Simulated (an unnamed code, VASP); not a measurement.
# One calculation of AlN, two programs

```
Al N
1.0
     3.02680    0.00000    0.00000
    -1.51340    2.62129    0.00000
     0.00000    0.00000    5.53680
Al N
2 2
Direct
  0.33333 0.66667 0.00152
  0.66667 0.33333 0.50152
  0.33333 0.66667 0.38348
  0.66667 0.33333 0.88348
```

Alike in both runs: task relaxation of the atoms; functional LDA; k mesh 9 × 9 × 6; occupations gaussian, width 0.05 eV; no spin polarisation.

```csv
,VASP,unnamed code
version,VASP 6.6.1,unnamed code
potentials or method,"VASP PAW LDA potentials, release 64 (Al, N), cutoff 520 eV","scalar-relativistic, plane waves, PAW"
valence electrons in the cell,16,16
```

|  | VASP | unnamed code | unnamed code less VASP |
| --- | --- | --- | --- |
| gap on the k mesh at the Fermi level, each at its own relaxed structure (eV) | 3.07 | 3.09 | +0.011 |

LDA's correlation is that of Perdew and Zunger in VASP and of Perdew and Wang (1992) in the unnamed code. The unnamed code's warnings: stress scf threshold loose.

Time and hardware:

|  | VASP | unnamed code |
| --- | --- | --- |
| wall time | not given | 12 s |
| run on | 1 core | 1 thread |
| processor | Intel Xeon 6975P-C | Intel Xeon Platinum 8259CL (Skylake/Cascade Lake) |
| launch command | `mpirun -np 1 vasp_std > vasp.out` | `dft run input.yaml --threads 1 --pin off --max-ram 2048MiB --backend cpu --events-out ev --progress --plain --runs-dir out` |

Each time is that of a single run on a host shared with other jobs, which can slow it. The unnamed code's time covers its whole relaxation, of 5 steps. The unnamed code was a development build. These times show the scale of the cost.
